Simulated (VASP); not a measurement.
# Lu (P6_3/mmc) in VASP: further runs

The runs below take Lu through single point, with PBEsol.

Everything below comes from runs of VASP 6.6.1. Logs are shortened: lines on timing, memory, paths and dates and some standing lists are left out, and cuts for length are marked.

### Step 1. The cell of the first run

Symmetry: P6_3/mmc, No. 194, hexagonal system. Conventional cell: a = 2.925 Å, b = 2.925 Å, c = 4.750 Å, α = 90.00°, β = 90.00°, γ = 120.00°. Within 3.8 Å of Lu (site symmetry -6m2) lie 12 Lu at 2.91 to 2.93 Å.

### Step 2. Single point, PBEsol

INCAR

```
SYSTEM = Lu
ALGO = Normal ; EDIFF = 1E-7
ENCUT = 520 ; GGA = PS
ISIF = 2 ; ISMEAR = -1
LASPH = .True. ; LCHARG = .True.
LELF = .True. ; LREAL = .False.
LVHAR = .True. ; LWAVE = .False.
NBANDS = 32 ; NELM = 60
PREC = Accurate ; SIGMA = 0.1
```

KPOINTS

```
k-points
0
Gamma
  8 8 5
  0 0 0
```

POSCAR

```
Lu
1.0
    2.9252481178      0.0000000000      0.0000000000
   -1.4626240589      2.5333391824      0.0000000000
    0.0000000000      0.0000000000      4.7495446642
Lu
2
Direct
    0.3333333333      0.6666666667      0.2500000000
    0.6666666667      0.3333333333      0.7500000000
```

Potentials or basis: VASP PAW PBE potentials, release 64 (Lu).

Run with:

```bash
> cat potpaw_PBE.64/Lu/POTCAR > POTCAR
> mpirun -np 1 vasp_std > vasp.out
```

OUTCAR:

```text
SYSTEM = Lu
   EDIFF = 1E-7
   ENCUT = 520
   GGA = PS
   ISIF = 2
   ISMEAR = -1
   LASPH = .True.
   LREAL = .False.
   NELM = 60
   PREC = Accurate

 ion  position               nearest neighbor table
   1  0.333  0.667  0.250-   2 2.91   2 2.91   2 2.91   2 2.91   2 2.91   2 2.91
   2  0.667  0.333  0.750-   1 2.91   1 2.91   1 2.91   1 2.91   1 2.91   1 2.91

  LATTYP: Found a hexagonal cell.
 ALAT       =     2.9252481178
 C/A-ratio  =     1.6236382259

  Lattice vectors:

 A1 = (   2.9252481178,   0.0000000000,   0.0000000000)
 A2 = (  -1.4626240589,   2.5333391824,   0.0000000000)
 A3 = (   0.0000000000,   0.0000000000,   4.7495446642)

Analysis of symmetry for initial positions (statically):
=====================================================================
 Subroutine PRICEL returns:
 Original cell was already a primitive cell.

 Routine SETGRP: Setting up the symmetry group for a
 hexagonal supercell.

 Subroutine GETGRP returns: Found 24 space group operations
 (whereof 12 operations were pure point group operations)
 out of a pool of 24 trial point group operations.

The static configuration has the point symmetry D_3d.
 The point group associated with its full space group is D_6h.

Analysis of symmetry for dynamics (positions and initial velocities):
=====================================================================
 Subroutine PRICEL returns:
 Original cell was already a primitive cell.

 Routine SETGRP: Setting up the symmetry group for a
 hexagonal supercell.

 Subroutine GETGRP returns: Found 24 space group operations
 (whereof 12 operations were pure point group operations)
 out of a pool of 24 trial point group operations.

The dynamic configuration has the point symmetry D_3d.
 The point group associated with its full space group is D_6h.

 Subroutine INISYM returns: Found 24 space group operations
 (whereof 12 operations are pure point group operations),
 and found     1 'primitive' translations

----------------------------------------------------------------------------------------

                                     Primitive cell

  volume of cell :      35.1972

  direct lattice vectors                    reciprocal lattice vectors
     2.925248118  0.000000000  0.000000000     0.341851344  0.197367965  0.000000000
    -1.462624059  2.533339182  0.000000000     0.000000000  0.394735931  0.000000000
     0.000000000  0.000000000  4.749544664     0.000000000  0.000000000  0.210546499

  length of vectors
[... 80 lines left out ...]
   ENCUT  =  520.0 eV  38.22 Ry    6.18 a.u.   5.44  5.44  8.83*2*pi/ulx,y,z
   NELM   =     60;   NELMIN=  2; NELMDL= -5     # of ELM steps
   EDIFF  = 0.1E-06   stopping-criterion for ELM
   LREAL  =      F    real-space projection
   EDIFFG = 0.1E-05   stopping-criterion for IOM
   NSW    =      0    number of steps for IOM
   IBRION =     -1    ionic relax: 0-MD 1-quasi-New 2-CG
   NFREE  =      0    steps in history (QN), initial steepest desc. (CG)
   ISIF   =      2    stress and relaxation
   ISYM   =      2    0-nonsym 1-usesym 2-fastsym
   POTIM  = 0.5000    time-step for ionic-motion
   TEBEG  =    0.0;   TEEND  =   0.0 temperature during run
   PSTRESS=    0.0 pullay stress
   NELECT =      50.0000    total number of electrons
   NUPDOWN=      -1.0000    fix difference up-down
   EMIN   =  10.00;   EMAX   =-10.00  energy-range for DOS
   EFERMI =   0.00;   METHOD = LEGACY
   ISMEAR =    -1;   SIGMA  =   0.10  broadening in eV -4-tet -1-fermi 0-gaus
   EFERMI_NEDOS =   21; number of points for ismear=-14 and -15
   IALGO  =     38    algorithm
   IMIX   =      4    mixing-type and parameters
     AMIX     =   0.40;   BMIX     =  1.00
     AMIX_MAG =   1.60;   BMIX_MAG =  1.00
  volume/ion in A,a.u.               =      17.60       118.76
  Fermi-wavevector in a.u.,A,eV,Ry     =   1.840329  3.477718 46.080363  3.386811
  Thomas-Fermi vector in A             =   2.892688
   LORBIT       =      0    0 simple, 1 ext, 2 COOP (PROOUT), +10 PAW based schemes
   GGA     = PS    functional components
   LHFCALC =     F    Hartree Fock is set to
   AEXX    =    0.0000 exact exchange contribution
   IVDW    =     0    specifies the selected vdW correction
   LEPSILON=     F    determine dielectric tensor
   LRPA    =     F    only Hartree local field effects (RPA)
 non-spin polarized calculation
  energy-cutoff  :      520.00
  volume of cell :       35.20
 maximum number of plane-waves:       972
 NGX is ok and might be reduce to    24
   NGX = 11   NGY = 11   NGZ = 17

 number of electron      50.0000004 magnetization

 Free energy of the ion-electron system (eV)
  ---------------------------------------------------
  ext. energy  EPLUGINS =         0.00000000
  ---------------------------------------------------
  free energy    TOTEN  =        -7.85966694 eV

  energy without entropy =       -7.79392141  energy(sigma->0) =       -7.82679417

 E-fermi :   4.2810     XC(G=0): -13.5626

 val. band max:        4.2679550584   @ k =   0.5000   0.0000   0.2000
 cond. band min:       4.3237660304   @ k =   0.3750  -0.0000   0.4000
 fundamental gap:      0.0558109720
 Fermi energy:         4.2809854640

 k-point     1 :       0.0000    0.0000    0.0000
  band No.  band energies     occupation
      1     -51.3021      2.00000
      2     -51.0352      2.00000
      3     -23.2302      2.00000
      4     -21.2200      2.00000
      5     -21.2200      2.00000
      6     -20.9245      2.00000
[... 829 lines left out ...]
     31      12.2628      0.00000
     32      13.0137      0.00000

 [... further k-points ...]

------------------------ aborting loop because EDIFF is reached ----------------------------------------

  FORCE on cell =-STRESS in cart. coord.  units (eV):
  Direction    XX          YY          ZZ          XY          YZ          ZX
  --------------------------------------------------------------------------------------
  -------------------------------------------------------------------------------------
  Total       10.1227349     10.1227349     10.1110705     -0.0000000      0.0000000     -0.0000000
  in kB      460.7872160    460.7872160    460.2562531     -0.0000000      0.0000000     -0.0000000
  external PRESSURE =     460.6102284 kB  Pullay stress =       0.0000000 kB

 VOLUME and BASIS-vectors are now :
 -----------------------------------------------------------------------------
  energy-cutoff  :      520.00
  volume of cell :       35.20
      direct lattice vectors                 reciprocal lattice vectors
     2.925248118  0.000000000  0.000000000     0.341851344  0.197367965  0.000000000
    -1.462624059  2.533339182  0.000000000     0.000000000  0.394735931  0.000000000
     0.000000000  0.000000000  4.749544664     0.000000000  0.000000000  0.210546499

 POSITION                                       TOTAL-FORCE (eV/Angst)
 -----------------------------------------------------------------------------------
     -0.00000      1.68889      1.18739         0.000000      0.000000      0.000000
      1.46262      0.84445      3.56216        -0.000000      0.000000      0.000000
 -----------------------------------------------------------------------------------
    total drift:                               -0.000000      0.000000     -0.000000

  FREE ENERGIE OF THE ION-ELECTRON SYSTEM (eV)
  ---------------------------------------------------
  free  energy   TOTEN  =        -7.8596669377 eV

  energy  without entropy=       -7.7939214081  energy(sigma->0) =       -7.82679417
```

It took 88 s on 1 thread of AMD EPYC 7R13, shared host; peak memory 0.15 GiB.

Results:

| Item | Value |
| --- | --- |
| Free energy | -7.8597 eV |
| Pressure | 46.1 GPa |
| Band gap on the k mesh | zero (bands 25 and 26 overlap by 2.89 eV) |

Levels at points of the mesh, in eV from the Fermi level:
| k point | band 22 | band 23 | band 24 | band 25 | band 26 | band 27 | band 28 | band 29 |
| --- | --- | --- | --- | --- | --- | --- | --- | --- |
| (0.00, 0.00, 0.00) | -4.28 | -4.27 | -3.52 | 2.55 | 2.55 | 2.64 | 3.09 | 3.72 |
| (0.50, 0.00, 0.00) | -4.27 | -2.87 | -2.60 | -2.11 | 1.45 | 2.18 | 2.50 | 3.53 |

Caveat: the cell stands under pressure; the PAW data sets were made with another functional, which shifts forces and pressure a little; spin-orbit coupling is left out, which moves the levels of the heavy elements.

### Step 3. Single point, PBEsol

This run uses another cell than the first one, of 19.37 Å³/atom.

INCAR

```
  PREC = Accurate
  ENCUT = 520
  EDIFF = 1E-6
  ISMEAR = -1
  SIGMA = 0.1
  LREAL = False
  LASPH = True
  NELM = 60
  ALGO = Normal
  ISIF = 2
  LWAVE = False
  LCHARG = True
  GGA = PS
  LELF = True
  LVHAR = True
  NBANDS = 32
```

KPOINTS

```
Automatic mesh
0
Gamma
  8 8 5
```

POSCAR

```
Lu
1.0
    3.0342491675      0.0000000000      0.0000000000
   -1.5171245837      2.6277368605      0.0000000000
    0.0000000000      0.0000000000      4.8599588848
Lu
2
Direct
    0.3333333333      0.6666666667      0.2500000000
    0.6666666667      0.3333333333      0.7500000000
```

Potentials or basis: VASP PAW PBE potentials, release 64 (Lu).

Run with:

```bash
> cat potpaw_PBE.64/Lu/POTCAR > POTCAR
> mpirun -np 1 vasp_std > vasp.out
```

Wall time 84 s (1 thread of AMD EPYC 7R13, shared host); peak memory 0.15 GiB.

Results (log left out):

| Quantity | Value |
| --- | --- |
| Free energy | -8.7031 eV |
| Pressure | 30.6 GPa |
| Band gap on the k mesh | zero (bands 25 and 26 overlap by 2.90 eV) |

Levels at points of the mesh, in eV from the Fermi level:
| k point | band 23 | band 24 | band 25 | band 26 | band 27 | band 28 |
| --- | --- | --- | --- | --- | --- | --- |
| (0.00, 0.00, 0.00) | -4.29 | -3.29 | 2.49 | 2.49 | 2.49 | 2.78 |
| (0.50, 0.00, 0.00) | -2.54 | -2.48 | -1.78 | 0.88 | 2.10 | 2.36 |

Caveat: the cell stands under pressure; the PAW data sets were made with another functional, which shifts forces and pressure a little; spin-orbit coupling is left out, which moves the levels of the heavy elements.

The gap in the log of VASP goes by the Fermi energy; the results here count the filled bands.